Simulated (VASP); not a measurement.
# C in VASP: further runs

Runs on C. Level: PBE. Tasks: single point.

All numbers are computed with VASP 6.6.1; they aren't measurements. Logs are shortened: lines on timing, memory, paths and dates and some standing lists are left out, and cuts for length are marked.

## Step 1: The cell of the first run

The cell holds a slab with vacuum, 2 atoms: a = 2.347 Å, b = 2.347 Å, c = 28.000 Å, α = 90.00°, β = 90.00°, γ = 120.00°.

## Step 2: Single point, PBE

The input, INCAR:

```
SYSTEM = C
  ALGO = Normal
  DIPOL = 0.5 0.5 0.500
  EDIFF = 1E-6
  ENCUT = 520
  GGA = PE
  GGA_COMPAT = .FALSE.
  IDIPOL = 3
  ISIF = 2
  ISMEAR = 0
  LASPH = .TRUE.
  LCHARG = .TRUE.
  LDIPOL = .TRUE.
  LELF = .TRUE.
  LREAL = .FALSE.
  LVACPOTAV = .TRUE.
  LVHAR = .TRUE.
  LWAVE = .FALSE.
  NBANDS = 11
  NELM = 120
  NELMDL = -8
  PREC = Accurate
  SIGMA = 0.1
```

The input, KPOINTS:

```
k-points
0
G
  21 21 1
  0 0 0
```

The input, POSCAR:

```
C
1.0
    2.3470000000      0.0000000000      0.0000000000
   -1.1735000000      2.0325616227      0.0000000000
    0.0000000000      0.0000000000     28.0000000000
C
2
Direct
    0.3333333333      0.6666666667      0.5025535714
    0.6666666667      0.3333333333      0.4974464286
```

Potentials or basis: VASP PAW PBE potentials, release 64 (C).

Command:

```
> cat potpaw_PBE.64/C/POTCAR > POTCAR
> mpirun -np 1 vasp_std > vasp.out
```

OUTCAR:

```text
SYSTEM = C
   EDIFF = 1E-6
   ENCUT = 520
   GGA = PE
   ISIF = 2
   ISMEAR = 0
   LASPH = .TRUE.
   LREAL = .FALSE.
   NELM = 120
   NELMDL = -8
   PREC = Accurate

 ion  position               nearest neighbor table
   1  0.333  0.667  0.503-   2 1.36   2 1.36   2 1.36
   2  0.667  0.333  0.497-   1 1.36   1 1.36   1 1.36

  LATTYP: Found a hexagonal cell.
 ALAT       =     2.3470000000
 C/A-ratio  =    11.9301235620

  Lattice vectors:

 A1 = (   2.3470000000,   0.0000000000,   0.0000000000)
 A2 = (  -1.1735000000,   2.0325616227,   0.0000000000)
 A3 = (   0.0000000000,   0.0000000000,  28.0000000000)

Analysis of symmetry for initial positions (statically):
=====================================================================
 Subroutine PRICEL returns:
 Original cell was already a primitive cell.

 Routine SETGRP: Setting up the symmetry group for a
 hexagonal supercell.

 Subroutine GETGRP returns: Found 12 space group operations
 (whereof 12 operations were pure point group operations)
 out of a pool of 24 trial point group operations.

The static configuration has the point symmetry D_3d.

Analysis of symmetry for dynamics (positions and initial velocities):
=====================================================================
 Subroutine PRICEL returns:
 Original cell was already a primitive cell.

 Routine SETGRP: Setting up the symmetry group for a
 hexagonal supercell.

 Subroutine GETGRP returns: Found 12 space group operations
 (whereof 12 operations were pure point group operations)
 out of a pool of 24 trial point group operations.

The dynamic configuration has the point symmetry D_3d.

 Subroutine INISYM returns: Found 12 space group operations
 (whereof 12 operations are pure point group operations),
 and found     1 'primitive' translations

----------------------------------------------------------------------------------------

                                     Primitive cell

  volume of cell :     133.5718

  direct lattice vectors                    reciprocal lattice vectors
     2.347000000  0.000000000  0.000000000     0.426075841  0.245995002  0.000000000
    -1.173500000  2.032561623  0.000000000     0.000000000  0.491990004  0.000000000
     0.000000000  0.000000000 28.000000000     0.000000000  0.000000000  0.035714286

  length of vectors
     2.347000000  2.347000000 28.000000000     0.491990004  0.491990004  0.035714286

  position of ions in fractional coordinates (direct lattice)
     0.333333333  0.666666667  0.502553571
     0.666666667  0.333333333  0.497446429

  ion indices of the primitive-cell ions
   primitive index   ion index
                 1           1
                 2           2

----------------------------------------------------------------------------------------

 KPOINTS: k-points

Automatic generation of k-mesh.
 Grid dimensions read from file:
 generate k-points for:   21   21    1

 Generating k-lattice:

  Cartesian coordinates                     Fractional coordinates (reciprocal lattice)
     0.020289326  0.011714048  0.000000000     0.047619048  0.000000000  0.000000000
     0.000000000  0.023428095  0.000000000     0.000000000  0.047619048  0.000000000
     0.000000000  0.000000000  0.035714286     0.000000000  0.000000000  1.000000000

  Length of vectors
     0.023428095  0.023428095  0.035714286

  Shift w.r.t. Gamma in fractional coordinates (k-lattice)
     0.000000000  0.000000000  0.000000000

 Subroutine IBZKPT returns following result:
 ===========================================

 Found     48 irreducible k-points:

 Following reciprocal coordinates:
            Coordinates               Weight
  0.000000  0.000000  0.000000      1.000000
  0.047619  0.000000  0.000000      6.000000
  0.095238  0.000000  0.000000      6.000000
  0.142857  0.000000  0.000000      6.000000
  0.190476  0.000000  0.000000      6.000000
  0.238095  0.000000  0.000000      6.000000
[... 16 lines left out ...]
  0.142857  0.095238  0.000000     12.000000
  0.190476  0.095238  0.000000     12.000000
 [... further k-points ...]
   k-points           NKPTS =     48   k-points in BZ     NKDIM =     48   number of bands    NBANDS=     11
   number of dos      NEDOS =    301   number of ions     NIONS =      2
   total plane-waves  NPLWV =  68040
   dimension x,y,z NGX =    18 NGY =   18 NGZ =  210
   dimension x,y,z NGXF=    36 NGYF=   36 NGZF=  420
   ions per type =               2
   NGX,Y,Z   is equivalent  to a cutoff of  12.75, 12.75, 12.47 a.u.
   NGXF,Y,Z  is equivalent  to a cutoff of  25.50, 25.50, 24.94 a.u.
 SYSTEM =  C
   PREC   = accura    normal or accurate (medium, high low for compatibility)
   ISTART =      0    job   : 0-new  1-cont  2-samecut
   ICHARG =      2    charge: 1-file 2-atom 10-const
   ISPIN  =      1    spin polarized calculation?
   LNONCOLLINEAR =      F non collinear calculations
   LSORBIT =      F    spin-orbit coupling
   LASPH  =      T    aspherical Exc in radial PAW
   ENCUT  =  520.0 eV  38.22 Ry    6.18 a.u.   4.36  4.36 52.06*2*pi/ulx,y,z
   NELM   =    120;   NELMIN=  2; NELMDL= -8     # of ELM steps
   EDIFF  = 0.1E-05   stopping-criterion for ELM
   LREAL  =      F    real-space projection
   EDIFFG = 0.1E-04   stopping-criterion for IOM
   NSW    =      0    number of steps for IOM
   IBRION =     -1    ionic relax: 0-MD 1-quasi-New 2-CG
   NFREE  =      0    steps in history (QN), initial steepest desc. (CG)
   ISIF   =      2    stress and relaxation
   ISYM   =      2    0-nonsym 1-usesym 2-fastsym
   POTIM  = 0.5000    time-step for ionic-motion
   TEBEG  =    0.0;   TEEND  =   0.0 temperature during run
   PSTRESS=    0.0 pullay stress
   NELECT =       8.0000    total number of electrons
   NUPDOWN=      -1.0000    fix difference up-down
   EMIN   =  10.00;   EMAX   =-10.00  energy-range for DOS
   EFERMI =   0.00;   METHOD = LEGACY
   ISMEAR =     0;   SIGMA  =   0.10  broadening in eV -4-tet -1-fermi 0-gaus
   EFERMI_NEDOS =   21; number of points for ismear=-14 and -15
   IALGO  =     38    algorithm
   IMIX   =      4    mixing-type and parameters
     AMIX     =   0.40;   BMIX     =  1.00
     AMIX_MAG =   1.60;   BMIX_MAG =  1.00
  volume/ion in A,a.u.               =      66.79       450.69
  Fermi-wavevector in a.u.,A,eV,Ry     =   0.640521  1.210409  5.582019  0.410267
  Thomas-Fermi vector in A             =   1.706556
   LORBIT       =      0    0 simple, 1 ext, 2 COOP (PROOUT), +10 PAW based schemes
   GGA     = PE    functional components
   LHFCALC =     F    Hartree Fock is set to
   AEXX    =    0.0000 exact exchange contribution
   IVDW    =     0    specifies the selected vdW correction
   LEPSILON=     F    determine dielectric tensor
   LRPA    =     F    only Hartree local field effects (RPA)
 non-spin polarized calculation
 Gauss-broadening in eV      SIGMA  =   0.10
  energy-cutoff  :      520.00
  volume of cell :      133.57
 maximum number of plane-waves:      3699
 NGX is ok and might be reduce to    18

 dipolmoment           0.000000      0.000000      0.000000 electrons x Angstroem

 number of electron       8.0000002 magnetization

 dipolmoment           0.000000      0.000000     -0.000000 electrons x Angstroem

 Free energy of the ion-electron system (eV)
  ---------------------------------------------------
  ext. energy  EPLUGINS =         0.00000000
  ---------------------------------------------------
  free energy    TOTEN  =       -17.91726825 eV

  energy without entropy =      -17.91675652  energy(sigma->0) =      -17.91701239

 E-fermi :  -2.7097     XC(G=0):  -1.6044

 val. band max:       -2.7096734297   @ k =   0.3333   0.3333   0.0000
 cond. band min:      -2.7096734269   @ k =   0.3333   0.3333   0.0000
 fundamental gap:      0.0000000028
 Fermi energy:        -2.7096734274

 k-point     1 :       0.0000    0.0000    0.0000
  band No.  band energies     occupation
      1     -23.3622      2.00000
      2     -11.2819      2.00000
      3      -5.4163      2.00000
      4      -5.4162      2.00000
      5       0.0008      0.00000
      6       0.9123      0.00000
      7       1.1539      0.00000
      8       1.5407      0.00000
      9       1.7655      0.00000
     10       2.5396      0.00000
     11       2.8573      0.00000

 k-point     2 :       0.0476    0.0000    0.0000
  band No.  band energies     occupation
      1     -23.3036      2.00000
      2     -11.2110      2.00000
      3      -5.6534      2.00000
      4      -5.5526      2.00000
      5       0.0790      0.00000
      6       0.9941      0.00000
      7       1.2364      0.00000
      8       1.6229      0.00000
      9       1.8472      0.00000
     10       2.6216      0.00000
     11       2.9378      0.00000

 k-point     3 :       0.0952    0.0000    0.0000
  band No.  band energies     occupation
      1     -23.1280      2.00000
      2     -10.9991      2.00000
      3      -6.3199      2.00000
      4      -5.9238      2.00000
      5       0.3131      0.00000
      6       1.2391      0.00000
      7       1.4837      0.00000
      8       1.8695      0.00000
      9       2.0920      0.00000
     10       2.8675      0.00000
     11       3.1790      0.00000

 k-point     4 :       0.1429    0.0000    0.0000
  band No.  band energies     occupation
      1     -22.8360      2.00000
      2     -10.6499      2.00000
      3      -7.3086      2.00000
      4      -6.4444      2.00000
      5       0.7012      0.00000
      6       1.6471      0.00000
      7       1.8957      0.00000
      8       2.2803      0.00000
      9       2.4994      0.00000
     10       3.2769      0.00000
     11       3.5786      0.00000

 k-point     5 :       0.1905    0.0000    0.0000
  band No.  band energies     occupation
      1     -22.4285      2.00000
      2     -10.1777      2.00000
      3      -8.4948      2.00000
      4      -7.0267      2.00000
      5       1.2368      0.00000
      6       2.2169      0.00000
      7       2.4724      0.00000
      8       2.8549      0.00000
      9       3.0668      0.00000
     10       3.8490      0.00000
     11       4.1266      0.00000
[... 211 lines left out ...]
 k-point    21 :       0.4762    0.0476    0.0000
  band No.  band energies     occupation
      1     -17.3577      2.00000
      2     -16.7544      2.00000
      3      -9.4902      2.00000
      4      -5.2524      2.00000
      5      -1.0972      0.00000
      6       6.5004      0.00000
      7       8.7584      0.00000
      8       8.9934      0.00000
      9       9.8171      0.00000
     10       9.9474      0.00000
     11      10.3135      0.00000

 k-point    22 :       0.0952    0.0952    0.0000
  band No.  band energies     occupation
      1     -22.6612      2.00000
      2     -10.4430      2.00000
      3      -7.6583      2.00000
      4      -6.9346      2.00000
      5       0.9329      0.00000
      6       1.8917      0.00000
      7       2.1430      0.00000
      8       2.5267      0.00000
      9       2.7434      0.00000
     10       3.5225      0.00000
     11       3.8166      0.00000

 k-point    23 :       0.1429    0.0952    0.0000
  band No.  band energies     occupation
      1     -22.2544      2.00000
      2      -9.9826      2.00000
      3      -8.6436      2.00000
      4      -7.6276      2.00000
      5       1.4640      0.00000
      6       2.4613      0.00000
      7       2.7194      0.00000
      8       3.1013      0.00000
      9       3.3087      0.00000
     10       4.0946      0.00000
     11       4.3555      0.00000

 k-point    24 :       0.1905    0.0952    0.0000
  band No.  band energies     occupation
      1     -21.7339      2.00000
      2      -9.9980      2.00000
      3      -9.2071      2.00000
      4      -8.2705      2.00000
      5       2.1087      0.00000
      6       3.1904      0.00000
      7       3.4583      0.00000
      8       3.8384      0.00000
      9       4.0084      0.00000
     10       4.8157      0.00000
     11       4.8900      0.00000

 [... further k-points ...]

------------------------ aborting loop because EDIFF is reached ----------------------------------------

  FORCE on cell =-STRESS in cart. coord.  units (eV):
  Direction    XX          YY          ZZ          XY          YZ          ZX
  --------------------------------------------------------------------------------------
  -------------------------------------------------------------------------------------
  Total        7.4745750      7.4745750     -0.3381601      0.0000000     -0.0000000     -0.0000000
  in kB       89.6565952     89.6565952     -4.0561887      0.0000000     -0.0000000     -0.0000000
  external PRESSURE =      58.4190006 kB  Pullay stress =       0.0000000 kB

 VOLUME and BASIS-vectors are now :
 -----------------------------------------------------------------------------
  energy-cutoff  :      520.00
  volume of cell :      133.57
      direct lattice vectors                 reciprocal lattice vectors
     2.347000000  0.000000000  0.000000000     0.426075841  0.245995002  0.000000000
    -1.173500000  2.032561623  0.000000000     0.000000000  0.491990004  0.000000000
     0.000000000  0.000000000 28.000000000     0.000000000  0.000000000  0.035714286

 POSITION                                       TOTAL-FORCE (eV/Angst)
 -----------------------------------------------------------------------------------
     -0.00000      1.35504     14.07150        -0.000000     -0.000000     -2.273159
      1.17350      0.67752     13.92850         0.000000      0.000000      2.273159
 -----------------------------------------------------------------------------------
    total drift:                                0.000000     -0.000000      0.000000

  FREE ENERGIE OF THE ION-ELECTRON SYSTEM (eV)
  ---------------------------------------------------
  free  energy   TOTEN  =       -17.9172682537 eV

  energy  without entropy=      -17.9167565172  energy(sigma->0) =      -17.91701239

 vacuum level on the upper side and lower side of the slab         1.130         1.130
```

It took 3.7 min on 1 thread of Intel Xeon 8481C, shared host; peak memory 0.26 GiB.

Results:

```yaml
Free_energy: -17.9173 eV
Largest_force: 2.273 eV/Å
Band_gap_on_the_k_mesh: zero (filled and empty bands touch)
```

Forces on the atoms (eV/Å):
```
C    0.000  0.000 -2.273
C    0.000  0.000  2.273
```

## Step 3: Single point, PBE

The input, INCAR:

```
PREC = Accurate
ENCUT = 520
EDIFF = 1E-6
ISMEAR = 0
SIGMA = 0.1
LREAL = F
LASPH = T
NELM = 120
ALGO = Normal
ISIF = 2
LWAVE = F
LCHARG = F
LDIPOL = T
IDIPOL = 3
DIPOL = 0.5 0.5 0.500
GGA = PE
NBANDS = 11
GGA_COMPAT = F
NELMDL = -8
```

The input, KPOINTS:

```
regular mesh
0
Gamma
  21 21 1
```

The input, POSCAR:

```
C
1.0
    2.3470000000      0.0000000000      0.0000000000
   -1.1735000000      2.0325616227      0.0000000000
    0.0000000000      0.0000000000     28.0000000000
C
2
Direct
    0.3333333333      0.6666666667      0.5127500000
    0.6666666667      0.3333333333      0.4872500000
```

Potentials or basis: VASP PAW PBE potentials, release 64 (C).

Command:

```
> cat potpaw_PBE.64/C/POTCAR > POTCAR
> mpirun -np 1 vasp_std > vasp.out
```

Wall time 2.5 min (1 thread of Intel Xeon 8481C, shared host); peak memory 0.26 GiB.

The run converged. Its results:

| Quantity | Value |
| --- | --- |
| Free energy | -13.8590 eV |
| Largest force | 9.908 eV/Å |
| Band gap on the k mesh | zero (bands 4 and 5 overlap by 1.54 eV) |

Forces on the atoms (eV/Å):
```
C    0.000  0.000 -9.908
C    0.000  0.000  9.908
```

Levels at points of the mesh, in eV from the Fermi level:
```csv
k point,band 1,band 2,band 3,band 4,band 5,band 6,band 7,band 8
"(0.00, 0.00, 0.00)",-19.25,-7.91,-0.15,1.05,1.05,4.26,4.56,4.85
```

(Part 1 of 2 ends here.)

The gap in the log of VASP goes by the Fermi energy; the results here count the filled bands.